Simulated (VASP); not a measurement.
MgO, 4 atoms in the cell. The structure is hexagonal, space group P6_3mc (No. 186). Conventional cell: a = 3.288 Å, b = 3.288 Å, c = 5.034 Å, α = 90.00°, β = 90.00°, γ = 120.00°. Within 2.6 Å of Mg (site symmetry 3m) lie 4 O at 1.97 to 1.99 Å. Within 2.6 Å of O (site symmetry 3m) lie 4 Mg at 1.97 to 1.99 Å. 

* Program: VASP 6.6.1
* Task: single point
* Functional: r2SCAN
* Potentials or basis: VASP PAW PBE potentials, release 64 (Mg, O)
* Cutoff: 660 eV
* k mesh: 6 × 6 × 4
* Occupations: gaussian, width 0.2 eV
* Spin: no spin polarisation
* Dipole correction: no
* Further INCAR settings: ALGO = Normal; EDIFF = 1e-06; NBANDS = 16

Potentials or basis: VASP PAW PBE potentials, release 64 (Mg, O).

Command:

```bash
$ cat potpaw_PBE.64/Mg/POTCAR potpaw_PBE.64/O/POTCAR > POTCAR
$ cp INCAR.step1 INCAR
$ mpirun -np 1 vasp_std > vasp.out
$ cp INCAR.step2 INCAR
$ mpirun -np 1 vasp_std > vasp.out
```

Hardware: 1 thread of Intel Xeon 8259CL, on a shared host.

Task: How long does it take, and how much memory?

Result: It took 63 s on 1 thread of Intel Xeon 8259CL, on a shared host, peak memory 0.19 GiB. Counts: k points 21.
